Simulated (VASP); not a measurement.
Write the native input for VASP 6.6.1 that does the following.

* Task: single point
* Functional: PBE
* Potentials or basis: VASP PAW PBE potentials, release 64 (Be, Te, I)
* Cutoff: 520 eV
* k mesh: 14 × 14 × 6
* Occupations: gaussian, width 0.1 eV
* Spin: no spin polarisation
* Dipole correction: no
* Further INCAR settings: ALGO = Fast; EDIFF = 1e-07; NBANDS = 16

The structure of Be2TeI lies in POSCAR:

```
Be2TeI
1.0
    3.4421828374     -1.9873048272      0.0156498114
    3.4421828374      1.9873048272      0.0156498114
   -0.0496530706      0.0000000000      7.6226715808
Be Te I
2 1 1
Direct
    0.6642877470      0.6642877470      0.0365334869
    0.6637538030      0.6637538030      0.7572877932
    0.9977557192      0.9977557192      0.0987346749
    0.3301171964      0.3301171964      0.6074440450
```

These files were run (other wordings do the same):

INCAR

```
SYSTEM = Be2TeI
PREC = Accurate
ENCUT = 520
EDIFF = 1E-7
ISMEAR = 0
SIGMA = 0.1
LREAL = .False.
LASPH = .True.
NELM = 60
ALGO = Fast
ISIF = 2
LWAVE = .False.
LCHARG = .True.
GGA = PE
LELF = .True.
LVHAR = .True.
NBANDS = 16
```

KPOINTS

```
Automatic mesh
0
Gamma
  14 14 6
  0 0 0
```

Potentials or basis: VASP PAW PBE potentials, release 64 (Be, Te, I).

Command:

```sh
$ cat potpaw_PBE.64/Be/POTCAR potpaw_PBE.64/Te/POTCAR potpaw_PBE.64/I/POTCAR > POTCAR
$ mpirun -np 1 vasp_std > vasp.out
```

It gave:

```yaml
Pressure: 0.1 GPa
Largest_force: 0.008 eV/Å
Band_gap_on_the_k_mesh: zero (an odd number of electrons rules out a gap without spin polarisation)
```

Caveat: spin-orbit coupling is left out, which moves the levels of the heavy elements; this functional lacks dispersion, which binds layers or chains, so the pressure and a relaxed spacing across them are unreliable; an odd number of electrons without spin polarisation forces a metal; a magnetic or distorted state may lie lower.

Run time: 11 min on 1 thread of Oxide Virtual Turin-like Processor, with other jobs on the host, peak memory 0.66 GiB.
